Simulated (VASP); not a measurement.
# InP (F-43m) in VASP: vibrations by perturbation theory with LDA

Aim: the vibrations by perturbation theory of InP with LDA.

Program: VASP 6.6.1. These are calculated values, not measurements. Logs are shortened: lines on timing, memory, paths and dates and some standing lists are left out, and cuts for length are marked.

## Step 1: The cell of the first run

The structure is cubic, space group F-43m (No. 216). Conventional cell: a = 5.828 Å, b = 5.828 Å, c = 5.828 Å, α = 90.00°, β = 90.00°, γ = 90.00°. In (site symmetry -43m) has 4 P at 2.52 Å within 3.3 Å. P (site symmetry -43m) has 4 In at 2.52 Å within 3.3 Å.

## Step 2: Vibrations by perturbation theory, LDA

INCAR reads:

```
PREC = Accurate
ENCUT = 500
EDIFF = 1E-8
ISMEAR = 0
SIGMA = 0.01
LREAL = False
LASPH = True
NELM = 120
ALGO = Normal
ISIF = 2
LWAVE = False
LCHARG = True
IBRION = 8
NSW = 1
LEPSILON = True
GGA_COMPAT = False
```

KPOINTS reads:

```
Automatic mesh
0
Gamma
  8 8 8
```

POSCAR reads:

```
InP
1.0
    0.0000000000      2.9140195494      2.9140195494
    2.9140195494      0.0000000000      2.9140195494
    2.9140195494      2.9140195494      0.0000000000
In P
1 1
Direct
    0.0000000000      0.0000000000      0.0000000000
    0.7500000000      0.7500000000      0.7500000000
```

Potentials or basis: VASP PAW LDA potentials, release 64 (In_d, P).

On the command line:

```console
$ cat potpaw_LDA.64/In_d/POTCAR potpaw_LDA.64/P/POTCAR > POTCAR
$ mpirun -np 1 vasp_std > vasp.out
```

OUTCAR:

```text
PREC = Accurate
   ENCUT = 500
   EDIFF = 1E-8
   ISMEAR = 0
   LREAL = False
   LASPH = True
   NELM = 120
   ISIF = 2
   IBRION = 8
   NSW = 1
   LEPSILON = True

 ion  position               nearest neighbor table
   1  0.000  0.000  0.000-   2 2.52   2 2.52   2 2.52   2 2.52
   2  0.750  0.750  0.750-   1 2.52   1 2.52   1 2.52   1 2.52

  LATTYP: Found a face centered cubic cell.
 ALAT       =     5.8280390988

  Lattice vectors:

 A1 = (   0.0000000000,   2.9140195494,   2.9140195494)
 A2 = (   2.9140195494,   0.0000000000,   2.9140195494)
 A3 = (   2.9140195494,   2.9140195494,   0.0000000000)

Analysis of symmetry for initial positions (statically):
=====================================================================
 Subroutine PRICEL returns:
 Original cell was already a primitive cell.

 Routine SETGRP: Setting up the symmetry group for a
 face centered cubic supercell.

 Subroutine GETGRP returns: Found 24 space group operations
 (whereof 24 operations were pure point group operations)
 out of a pool of 48 trial point group operations.

The static configuration has the point symmetry T_d .

Analysis of symmetry for dynamics (positions and initial velocities):
=====================================================================
 Subroutine PRICEL returns:
 Original cell was already a primitive cell.

 Routine SETGRP: Setting up the symmetry group for a
 face centered cubic supercell.

 Subroutine GETGRP returns: Found 24 space group operations
 (whereof 24 operations were pure point group operations)
 out of a pool of 48 trial point group operations.

The dynamic configuration has the point symmetry T_d .

 Subroutine INISYM returns: Found 24 space group operations
 (whereof 24 operations are pure point group operations),
 and found     1 'primitive' translations

----------------------------------------------------------------------------------------

                                     Primitive cell
[... 614 lines left out ...]

 MACROSCOPIC STATIC DIELECTRIC TENSOR (including local field effects in DFT)
 ------------------------------------------------------
          17.751565    -0.000000    -0.000000
           0.000000    17.751565    -0.000000
           0.000000     0.000000    17.751565
 ------------------------------------------------------

 PIEZOELECTRIC TENSOR (including local field effects)  for field in x, y, z        (e  Angst)
          XX          YY          ZZ          XY          YZ          ZX
  --------------------------------------------------------------------------------
  x     0.00000     0.00000    -0.00000     0.00000     2.70165     0.00000
  y     0.00000    -0.00000    -0.00000     0.00000     0.00000     2.70165
  z    -0.00000     0.00000    -0.00000     2.70165     0.00000     0.00000

 PIEZOELECTRIC TENSOR (including local field effects)  for field in x, y, z        (C/m^2)
          XX          YY          ZZ          XY          YZ          ZX
  --------------------------------------------------------------------------------
  x     0.00000     0.00000    -0.00000     0.00000     0.87464     0.00000
  y     0.00000    -0.00000    -0.00000     0.00000     0.00000     0.87464
  z    -0.00000     0.00000    -0.00000     0.87464     0.00000     0.00000

 BORN EFFECTIVE CHARGES (including local field effects) (in |e|, cummulative output)
 ---------------------------------------------------------------------------------
 ion    1
    1     2.59493    -0.00000     0.00000
    2     0.00000     2.59493    -0.00000
    3     0.00000     0.00000     2.59493
 ion    2
    1    -2.59493     0.00000    -0.00000
    2    -0.00000    -2.59493     0.00000
    3    -0.00000    -0.00000    -2.59493

 INTERNAL STRAIN TENSOR FOR ION    2 for displacements in x,y,z  (eV/Angst):
          X           Y           Z          XY          YZ          ZX
  --------------------------------------------------------------------------------
  x    -0.00000    -0.00000    -0.00000     0.00000     8.01968     0.00000
  y     0.00000    -0.00000     0.00000     0.00000     0.00000     8.01968
  z    -0.00000    -0.00000    -0.00000     8.01968     0.00000     0.00000

 SECOND DERIVATIVES (NOT SYMMETRIZED)
 ------------------------------------
               1X          1Y          1Z          2X          2Y          2Z
  1X    -8.258829    0.000000    0.000000    8.258829    0.000000    0.000000
  1Y     0.000000   -8.258829    0.000000    0.000000    8.258829    0.000000
  1Z     0.000000    0.000000   -8.258829    0.000000    0.000000    8.258829
  2X     8.225705    0.000000    0.000000   -8.225705    0.000000    0.000000
  2Y     0.000000    8.225705    0.000000    0.000000   -8.225705    0.000000
  2Z     0.000000    0.000000    8.225705    0.000000    0.000000   -8.225705

 Eigenvectors and eigenvalues of the dynamical matrix
 ----------------------------------------------------

   1 f  =    9.082085 THz    57.064421 2PiTHz  302.945736 cm-1    37.560467 meV
             X         Y         Z           dx          dy          dz
      0.000000  0.000000  0.000000    -0.461654    0.000000    0.000000
      4.371029  4.371029  4.371029     0.887060    0.000000    0.000000
[... 21 lines left out ...]
   6 f/i=    0.007473 THz     0.046957 2PiTHz    0.249287 cm-1     0.030908 meV
             X         Y         Z           dx          dy          dz
      0.000000  0.000000  0.000000     0.000000    0.000000    0.887060
      4.371029  4.371029  4.371029     0.000000    0.000000    0.461654

--------------------------------------------------------------------------------------------------------

 MACROSCOPIC STATIC DIELECTRIC TENSOR IONIC CONTRIBUTION
 ------------------------------------------------------
           2.987182    -0.000000     0.000000
          -0.000000     2.987182    -0.000000
           0.000000    -0.000000     2.987182
 ------------------------------------------------------

 ELASTIC MODULI CONTR FROM IONIC RELAXATION (kBar)
 Direction    XX          YY          ZZ          XY          YZ          ZX
 --------------------------------------------------------------------------------
 XX          -0.0000      0.0000     -0.0000      0.0000      0.0000     -0.0000
 YY           0.0000     -0.0000      0.0000      0.0000     -0.0000      0.0000
 ZZ          -0.0000      0.0000     -0.0000      0.0000     -0.0000     -0.0000
 XY           0.0000      0.0000      0.0000   -248.6153     -0.0000      0.0000
 YZ           0.0000     -0.0000     -0.0000     -0.0000   -248.6153      0.0000
 ZX          -0.0000      0.0000     -0.0000      0.0000      0.0000   -248.6153
 --------------------------------------------------------------------------------

 PIEZOELECTRIC TENSOR IONIC CONTR  for field in x, y, z        (C/m^2)
          XX          YY          ZZ          XY          YZ          ZX
  --------------------------------------------------------------------------------
  x     0.00000    -0.00000    -0.00000    -0.00000    -0.81090     0.00000
  y    -0.00000     0.00000    -0.00000     0.00000     0.00000    -0.81090
  z     0.00000     0.00000     0.00000    -0.81090    -0.00000     0.00000
```

OSZICAR:

```text
N       E                     dE             d eps       ncg     rms          rms(c)
DAV:   1     0.111703780695E+03    0.11170E+03   -0.85638E+03   764   0.150E+03
[... 244 lines left out ...]
RMM:   6    -0.491130557845E-01    0.97050E-05   -0.56298E-06  4681   0.137E-02    0.424E-03
RMM:   7    -0.491130099385E-01    0.45846E-07   -0.50988E-07  4759   0.508E-03    0.175E-03
RMM:   8    -0.491166719119E-01   -0.36620E-05    0.13848E-07  4471   0.183E-03    0.364E-04
RMM:   9    -0.491167110292E-01   -0.39117E-07    0.77863E-07  5097   0.643E-04    0.252E-04
RMM:  10    -0.491166316488E-01    0.79380E-07    0.19813E-07  4847   0.252E-04    0.129E-04
RMM:  11    -0.491167263259E-01   -0.94677E-07   -0.11603E-09  4739   0.108E-04    0.552E-05
RMM:  12    -0.491167244376E-01    0.18883E-08   -0.70272E-08  4945   0.418E-05    0.362E-05
 Linear response finished
```

stdout:

```text
POSCAR found type information on POSCAR InP
 POSCAR found :  2 types and       2 ions
 scaLAPACK will be used
 LDA part: xc-table for (Slater(with rela. corr.)+CA(PZ))
 , standard interpolation
 POSCAR, INCAR and KPOINTS ok, starting setup
 FFT: planning ... GRIDC
 FFT: planning ... GRID_SOFT
 FFT: planning ... GRID
[... 24 lines left out ...]
 Linear response to external field, progress :
  Direction:   3
 dielectric tensor                  component  3 :     2.981     2.307    17.752
 Linear response DOF=           2
 Linear response progress:
 first order change of Fermi-energy  -0.74676E+01
 force on displaced ion       1 direction 1 :  -8.259  -0.000  -0.000
 Born effective charge ion    1 direction 1 :   2.501   0.000   0.000
 Linear response progress:
 first order change of Fermi-energy   0.74677E+01
 force on displaced ion       2 direction 1 :  -8.226   0.000   0.000
 Born effective charge ion    2 direction 1 :  -2.683   0.000   0.000
 Born effective charges drift removed
 Linear response finished
```

It took 9.1 min on 1 thread of Intel Xeon (Emerald Rapids), shared host; peak memory 0.29 GiB.

What came out:

```yaml
Electronic_dielectric_tensor_diagonal: 17.75
Born_charges_mean_of_the_diagonal: In +2.59; P -2.59 e
Highest_phonon_frequency_at_Γ_LO-TO_splitting_left_out: 303 cm⁻¹
```

Phonon frequencies in cm⁻¹ (negative: imaginary):
| q point | frequencies |
| --- | --- |
| (0.000, 0.000, 0.000) | 0 0 0 303 303 303 |

Electronic dielectric tensor:
```
17.75  0.00  0.00
 0.00 17.75  0.00
 0.00  0.00 17.75
```

Born effective charge tensors (e):
atom 1, In
```
2.59 0.00 0.00
0.00 2.59 0.00
0.00 0.00 2.59
```
atom 2, P
```
-2.59  0.00  0.00
 0.00 -2.59  0.00
 0.00  0.00 -2.59
```

Caveat: spin-orbit coupling is left out, which moves the levels of the heavy elements.
